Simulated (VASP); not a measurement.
A run of VASP 6.6.1:

Contents of INCAR:

```
SYSTEM = FeO
ALGO = Normal
EDIFF = 1E-6
ENCUT = 600
GGA = RP
GGA_COMPAT = .FALSE.
ISIF = 2
ISMEAR = 0
ISPIN = 2
IVDW = 13
LASPH = .TRUE.
LCHARG = .FALSE.
LDAU = .TRUE.
LDAUJ = 0 0
LDAUL = 2 -1
LDAUPRINT = 1
LDAUTYPE = 2
LDAUU = 4 0
LMAXMIX = 4
LORBIT = 11
LREAL = .FALSE.
LWAVE = .FALSE.
MAGMOM = 3.83 0
NBANDS = 18
NELM = 200
PREC = Accurate
SIGMA = 0.05
```

The input KPOINTS:

```
k-points
0
G
  10 10 10
  0 0 0
```

File POSCAR:

```
FeO
1.0
    0.0000000000      2.1554001622      2.1554001622
    2.1554001622      0.0000000000      2.1554001622
    2.1554001622      2.1554001622      0.0000000000
Fe O
1 1
Direct
    0.0000000000      0.0000000000      0.0000000000
    0.5000000000      0.5000000000      0.5000000000
```

Potentials or basis: VASP PAW PBE potentials, release 64 (Fe, O).

Run with:

```bash
$ cat potpaw_PBE.64/Fe/POTCAR potpaw_PBE.64/O/POTCAR > POTCAR
$ mpirun -np 1 vasp_std > vasp.out
```

Hardware: 1 thread of Intel Xeon 8481C, with other jobs on the host.

Task: How long does it take, and how much memory?

Result: Wall time 33 s on 1 thread of Intel Xeon 8481C, on a shared host, peak memory 0.17 GiB. Counts: scf iterations 15, k points 47.
